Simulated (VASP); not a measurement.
# ScSi2 (P6/mmm) in VASP: notebook

ScSi2 is run at these levels: r2SCAN; tasks: single point.

All numbers are computed with VASP 6.6.1; they aren't measurements. Logs are shortened: lines on timing, memory, paths and dates and some standing lists are left out, and cuts for length are marked.

## Step 1: The cell of the first run

The structure is hexagonal, space group P6/mmm (No. 191). The conventional cell has a = 3.813 Å, b = 3.813 Å, c = 3.242 Å, α = 90.00°, β = 90.00°, γ = 120.00°. Sc (site symmetry 6/mmm) has 12 Si at 2.73 Å and 2 Sc at 3.24 Å within 3.6 Å. Within 2.9 Å of Si (site symmetry -6m2) lie 3 Si at 2.20 Å and 6 Sc at 2.73 Å.

## Step 2: Single point, r2SCAN

Contents of POSCAR:

```
ScSi2
1.0
    3.8134326460      0.0000000000      0.0000000000
   -1.9067163230      3.3025295470      0.0000000000
    0.0000000000      0.0000000000      3.2420045485
Sc Si
1 2
Direct
    0.0000000000      0.0000000000      0.0000000000
    0.6666666667      0.3333333333      0.5000000000
    0.3333333333      0.6666666667      0.5000000000
```

Contents of INCAR.step1:

```
ALGO = Normal ; EDIFF = 1E-4
ENCUT = 520 ; GGA = PE
ISMEAR = -1 ; LASPH = T
LCHARG = F ; LREAL = F
LWAVE = T ; NBANDS = 16
NELM = 80 ; PREC = Accurate
SIGMA = 0.05
```

Contents of INCAR.step2:

```
ALGO = Normal ; EDIFF = 1E-7
ENCUT = 520 ; ISIF = 2
ISMEAR = -1 ; ISTART = 1
LASPH = T ; LCHARG = F
LMIXTAU = T ; LREAL = F
LWAVE = F ; METAGGA = R2SCAN
NBANDS = 16 ; NELM = 80
PREC = Accurate ; SIGMA = 0.05
```

Contents of KPOINTS:

```
k-points
0
Gamma
  8 8 7
```

Potentials or basis: VASP PAW PBE potentials, release 64 (Sc_sv, Si).

Started as:

```bash
$ cat potpaw_PBE.64/Sc_sv/POTCAR potpaw_PBE.64/Si/POTCAR > POTCAR
$ cp INCAR.step1 INCAR
$ mpirun -np 1 vasp_std > vasp.out
$ cp INCAR.step2 INCAR
$ mpirun -np 1 vasp_std > vasp.out
```

OUTCAR:

```text
EDIFF = 1E-7
   ENCUT = 520
   ISIF = 2
   ISMEAR = -1
   ISTART = 1
   LASPH = T
   LREAL = F
   METAGGA = R2SCAN
   NELM = 80
   PREC = Accurate

 ion  position               nearest neighbor table
   1  0.000  0.000  0.000-   2 2.73   3 2.73   2 2.73   3 2.73   3 2.73   3 2.73   2 2.73   2 2.73
                             2 2.73   2 2.73   3 2.73   3 2.73
   2  0.667  0.333  0.500-   3 2.20   3 2.20   3 2.20   1 2.73   1 2.73   1 2.73   1 2.73   1 2.73
                             1 2.73
   3  0.333  0.667  0.500-   2 2.20   2 2.20   2 2.20   1 2.73   1 2.73   1 2.73   1 2.73   1 2.73
                             1 2.73

  LATTYP: Found a hexagonal cell.
 ALAT       =     3.8134326460
 C/A-ratio  =     0.8501538770

  Lattice vectors:

 A1 = (   3.8134326460,   0.0000000000,   0.0000000000)
 A2 = (  -1.9067163230,   3.3025295470,   0.0000000000)
 A3 = (   0.0000000000,   0.0000000000,   3.2420045485)

Analysis of symmetry for initial positions (statically):
=====================================================================
 Subroutine PRICEL returns:
 Original cell was already a primitive cell.

 Routine SETGRP: Setting up the symmetry group for a
 hexagonal supercell.

 Subroutine GETGRP returns: Found 24 space group operations
 (whereof 24 operations were pure point group operations)
 out of a pool of 24 trial point group operations.

The static configuration has the point symmetry D_6h.

Analysis of symmetry for dynamics (positions and initial velocities):
=====================================================================
 Subroutine PRICEL returns:
 Original cell was already a primitive cell.

 Routine SETGRP: Setting up the symmetry group for a
 hexagonal supercell.

 Subroutine GETGRP returns: Found 24 space group operations
 (whereof 24 operations were pure point group operations)
 out of a pool of 24 trial point group operations.

The dynamic configuration has the point symmetry D_6h.

 Subroutine INISYM returns: Found 24 space group operations
 (whereof 24 operations are pure point group operations),
 and found     1 'primitive' translations

----------------------------------------------------------------------------------------

                                     Primitive cell

  volume of cell :      40.8297

  direct lattice vectors                    reciprocal lattice vectors
     3.813432646  0.000000000  0.000000000     0.262230933  0.151399100  0.000000000
    -1.906716323  3.302529547  0.000000000     0.000000000  0.302798199  0.000000000
     0.000000000  0.000000000  3.242004549     0.000000000  0.000000000  0.308451140

  length of vectors
     3.813432646  3.813432646  3.242004549     0.302798199  0.302798199  0.308451140

  position of ions in fractional coordinates (direct lattice)
     0.000000000  0.000000000  0.000000000
     0.666666667  0.333333333  0.500000000
     0.333333333  0.666666667  0.500000000

  ion indices of the primitive-cell ions
   primitive index   ion index
                 1           1
                 2           2
                 3           3

----------------------------------------------------------------------------------------

 KPOINTS: k-points

Automatic generation of k-mesh.
 Grid dimensions read from file:
 generate k-points for:    8    8    7

 Generating k-lattice:

  Cartesian coordinates                     Fractional coordinates (reciprocal lattice)
     0.032778867  0.018924887  0.000000000     0.125000000  0.000000000  0.000000000
     0.000000000  0.037849775  0.000000000     0.000000000  0.125000000  0.000000000
     0.000000000  0.000000000  0.044064449     0.000000000  0.000000000  0.142857143

  Length of vectors
     0.037849775  0.037849775  0.044064449

  Shift w.r.t. Gamma in fractional coordinates (k-lattice)
     0.000000000  0.000000000  0.000000000

 Subroutine IBZKPT returns following result:
 ===========================================

 Found     40 irreducible k-points:

 Following reciprocal coordinates:
            Coordinates               Weight
  0.000000  0.000000  0.000000      1.000000
  0.125000  0.000000  0.000000      6.000000
  0.250000  0.000000  0.000000      6.000000
  0.375000  0.000000  0.000000      6.000000
  0.500000  0.000000  0.000000      3.000000
  0.125000  0.125000  0.000000      6.000000
[... 16 lines left out ...]
  0.250000  0.000000  0.285714     12.000000
  0.375000  0.000000  0.285714     12.000000
 [... further k-points ...]
   k-points           NKPTS =     40   k-points in BZ     NKDIM =     40   number of bands    NBANDS=     16
   number of dos      NEDOS =    301   number of ions     NIONS =      3
   total plane-waves  NPLWV =  18816
   dimension x,y,z NGX =    28 NGY =   28 NGZ =   24
   dimension x,y,z NGXF=    56 NGYF=   56 NGZF=   48
   ions per type =               1   2
   NGX,Y,Z   is equivalent  to a cutoff of  12.21, 12.21, 12.31 a.u.
   NGXF,Y,Z  is equivalent  to a cutoff of  24.41, 24.41, 24.61 a.u.
 SYSTEM =  unknown system
   PREC   = accura    normal or accurate (medium, high low for compatibility)
   ISTART =      1    job   : 0-new  1-cont  2-samecut
   ICHARG =      0    charge: 1-file 2-atom 10-const
   ISPIN  =      1    spin polarized calculation?
   LNONCOLLINEAR =      F non collinear calculations
   LSORBIT =      F    spin-orbit coupling
   LASPH  =      T    aspherical Exc in radial PAW
   ENCUT  =  520.0 eV  38.22 Ry    6.18 a.u.   7.09  7.09  6.03*2*pi/ulx,y,z
   NELM   =     80;   NELMIN=  2; NELMDL=  0     # of ELM steps
   EDIFF  = 0.1E-06   stopping-criterion for ELM
   LREAL  =      F    real-space projection
   EDIFFG = 0.1E-05   stopping-criterion for IOM
   NSW    =      0    number of steps for IOM
   IBRION =     -1    ionic relax: 0-MD 1-quasi-New 2-CG
   NFREE  =      0    steps in history (QN), initial steepest desc. (CG)
   ISIF   =      2    stress and relaxation
   ISYM   =      2    0-nonsym 1-usesym 2-fastsym
   POTIM  = 0.5000    time-step for ionic-motion
   TEBEG  =    0.0;   TEEND  =   0.0 temperature during run
   PSTRESS=    0.0 pullay stress
   NELECT =      19.0000    total number of electrons
   NUPDOWN=      -1.0000    fix difference up-down
   EMIN   =  10.00;   EMAX   =-10.00  energy-range for DOS
   EFERMI =   0.00;   METHOD = LEGACY
   ISMEAR =    -1;   SIGMA  =   0.05  broadening in eV -4-tet -1-fermi 0-gaus
   EFERMI_NEDOS =   21; number of points for ismear=-14 and -15
   IALGO  =     38    algorithm
   IMIX   =      4    mixing-type and parameters
     AMIX     =   0.40;   BMIX     =  1.00
     AMIX_MAG =   1.60;   BMIX_MAG =  1.00
  volume/ion in A,a.u.               =      13.61        91.84
  Fermi-wavevector in a.u.,A,eV,Ry     =   1.268627  2.397357 21.897408  1.609414
  Thomas-Fermi vector in A             =   2.401712
   LORBIT       =      0    0 simple, 1 ext, 2 COOP (PROOUT), +10 PAW based schemes
   METAGGA = R2SCAN    functional components
   LHFCALC =     F    Hartree Fock is set to
   AEXX    =    0.0000 exact exchange contribution
   IVDW    =     0    specifies the selected vdW correction
   LEPSILON=     F    determine dielectric tensor
   LRPA    =     F    only Hartree local field effects (RPA)
 non-spin polarized calculation
  energy-cutoff  :      520.00
  volume of cell :       40.83
 maximum number of plane-waves:      1116
   NGX = 15   NGY = 15   NGZ = 13

 number of electron      19.0000004 magnetization

 Free energy of the ion-electron system (eV)
  ---------------------------------------------------
  ext. energy  EPLUGINS =         0.00000000
  ---------------------------------------------------
  free energy    TOTEN  =       -29.23429216 eV

  energy without entropy =      -29.22358303  energy(sigma->0) =      -29.22893759

 E-fermi :  10.3926     XC(G=0): -12.4804

 val. band max:       10.3816296124   @ k =   0.2500   0.1250   0.2857
 cond. band min:      10.4461278971   @ k =   0.1250   0.1250   0.0000
 fundamental gap:      0.0644982847
 Fermi energy:        10.3926195376

 k-point     1 :       0.0000    0.0000    0.0000
  band No.  band energies     occupation
      1     -40.7796      2.00000
      2     -18.5673      2.00000
      3     -18.5673      2.00000
      4     -18.4295      2.00000
      5      -4.3504      2.00000
      6       5.5541      2.00000
[... 8 lines left out ...]
     15      14.8056      0.00000
     16      14.8056      0.00000

 k-point     2 :       0.1250    0.0000    0.0000
  band No.  band energies     occupation
      1     -40.7783      2.00000
      2     -18.5871      2.00000
      3     -18.5715      2.00000
      4     -18.4274      2.00000
      5      -4.1167      2.00000
      6       4.4698      2.00000
[... 8 lines left out ...]
     15      14.9557      0.00000
     16      15.1144      0.00000

 k-point     3 :       0.2500    0.0000    0.0000
  band No.  band energies     occupation
      1     -40.7753      2.00000
      2     -18.6343      2.00000
      3     -18.5817      2.00000
      4     -18.4224      2.00000
      5      -3.4397      2.00000
      6       2.6329      2.00000
[... 8 lines left out ...]
     15      15.0259      0.00000
     16      16.0148      0.00000

 k-point     4 :       0.3750    0.0000    0.0000
  band No.  band energies     occupation
      1     -40.7723      2.00000
      2     -18.6807      2.00000
      3     -18.5918      2.00000
      4     -18.4174      2.00000
      5      -2.3945      2.00000
      6       0.8465      2.00000
[... 8 lines left out ...]
     15      15.5943      0.00000
     16      16.5407      0.00000
[... 324 lines left out ...]
 k-point    22 :       0.1250    0.0000    0.2857
  band No.  band energies     occupation
      1     -40.7610      2.00000
      2     -18.6363      2.00000
      3     -18.5594      2.00000
      4     -18.5465      2.00000
      5      -3.1016      2.00000
      6       4.4109      2.00000
[... 8 lines left out ...]
     15      15.4243      0.00000
     16      15.9351      0.00000

 k-point    23 :       0.2500    0.0000    0.2857
  band No.  band energies     occupation
      1     -40.7583      2.00000
      2     -18.6268      2.00000
      3     -18.5984      2.00000
      4     -18.5557      2.00000
      5      -2.5486      2.00000
      6       3.3218      2.00000
[... 8 lines left out ...]
     15      14.4585      0.00000
     16      15.4228      0.00000

 k-point    24 :       0.3750    0.0000    0.2857
  band No.  band energies     occupation
      1     -40.7555      2.00000
      2     -18.6426      2.00000
      3     -18.6116      2.00000
      4     -18.5650      2.00000
      5      -1.7096      2.00000
      6       1.6120      2.00000
[... 8 lines left out ...]
     15      15.8937      0.00000
     16      16.1176      0.00000

 [... further k-points ...]

------------------------ aborting loop because EDIFF is reached ----------------------------------------

  FORCE on cell =-STRESS in cart. coord.  units (eV):
  Direction    XX          YY          ZZ          XY          YZ          ZX
  --------------------------------------------------------------------------------------
  -------------------------------------------------------------------------------------
  Total        7.7325599      7.7325599      7.8342883      0.0000000      0.0000000      0.0000000
  in kB      303.4292648    303.4292648    307.4211347      0.0000000      0.0000000      0.0000000
  external PRESSURE =     304.7598881 kB  Pullay stress =       0.0000000 kB

 VOLUME and BASIS-vectors are now :
 -----------------------------------------------------------------------------
  energy-cutoff  :      520.00
  volume of cell :       40.83
      direct lattice vectors                 reciprocal lattice vectors
     3.813432646  0.000000000  0.000000000     0.262230933  0.151399100  0.000000000
    -1.906716323  3.302529547  0.000000000     0.000000000  0.302798199  0.000000000
     0.000000000  0.000000000  3.242004549     0.000000000  0.000000000  0.308451140

 POSITION                                       TOTAL-FORCE (eV/Angst)
 -----------------------------------------------------------------------------------
      0.00000      0.00000      0.00000        -0.000000      0.000000      0.000000
      1.90672      1.10084      1.62100        -0.000000      0.000000      0.000000
     -0.00000      2.20169      1.62100         0.000000     -0.000000      0.000000
 -----------------------------------------------------------------------------------
    total drift:                               -0.000000      0.000000      0.000000

  FREE ENERGIE OF THE ION-ELECTRON SYSTEM (eV)
  ---------------------------------------------------
  free  energy   TOTEN  =       -29.2342921579 eV

  energy  without entropy=      -29.2235830295  energy(sigma->0) =      -29.22893759
```

Run time: 36 s. Hardware: 1 thread of Intel Xeon 6975P-C (Granite Rapids), shared host; peak memory 0.17 GiB.

Results:

```
Free energy            : -29.2343 eV
Pressure               : 30.5 GPa
Band gap on the k mesh : zero (an odd number of electrons rules out a gap without spin polarisation)
```

Levels at points of the mesh, in eV from the Fermi level:
```csv
k point,band 8,band 9,band 10,band 11,band 12,band 13
"(0.00, 0.00, 0.00)",-1.78,-1.05,-0.91,0.45,0.45,2.39
"(0.50, 0.00, 0.00)",-3.61,-1.52,1.68,1.90,2.34,2.79
```

Caveat: the cell stands under pressure; the PAW data sets were made with another functional, which shifts forces and pressure a little; an odd number of electrons without spin polarisation forces a metal; a magnetic or distorted state may lie lower.

[end of part 1 of 3]

The gap in the log of VASP goes by the Fermi energy; the results here count the filled bands.